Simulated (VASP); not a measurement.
Input of a VASP 6.6.1 run:

The input INCAR:

```
SYSTEM = GaSb
ALGO = Normal
EDIFF = 1E-6
ENCUT = 520
GGA = PE
ISIF = 2
ISMEAR = 1
LASPH = .TRUE.
LCHARG = .FALSE.
LREAL = .FALSE.
LWAVE = .FALSE.
NBANDS = 16
NELM = 100
PREC = Accurate
SIGMA = 0.02
```

File KPOINTS:

```
k-points
0
G
  4 4 4
  0 0 0
```

The input POSCAR:

```
GaSb
1.0
    0.0000000000      3.0590000000      3.0590000000
    3.0590000000      0.0000000000      3.0590000000
    3.0590000000      3.0590000000      0.0000000000
Ga Sb
1 1
Direct
    0.0005400000      0.0033200000      0.0072200000
    0.2606372605      0.2303427395      0.2461827395
```

Potentials or basis: VASP PAW PBE potentials, release 64 (Ga_d, Sb).

Command:

```console
$ cat potpaw_PBE.64/Ga_d/POTCAR potpaw_PBE.64/Sb/POTCAR > POTCAR
$ mpirun -np 1 vasp_std > vasp.out
```

Task: What does it give for the pressure?

Result: 3.4 GPa.

Task: What does it give for the largest force?

Result: 0.874 eV/Å.

Stress tensor (GPa, compression positive):
```
3.42 0.87 0.28
0.87 3.46 2.31
0.28 2.31 3.45
```

Caveat: the k points lie up to 0.44 Å⁻¹ apart.

The PBE single point behind this (2 atoms in its input) took 41 s (wall time) on one MPI rank of Intel Xeon 8259CL. The host was shared with other jobs.
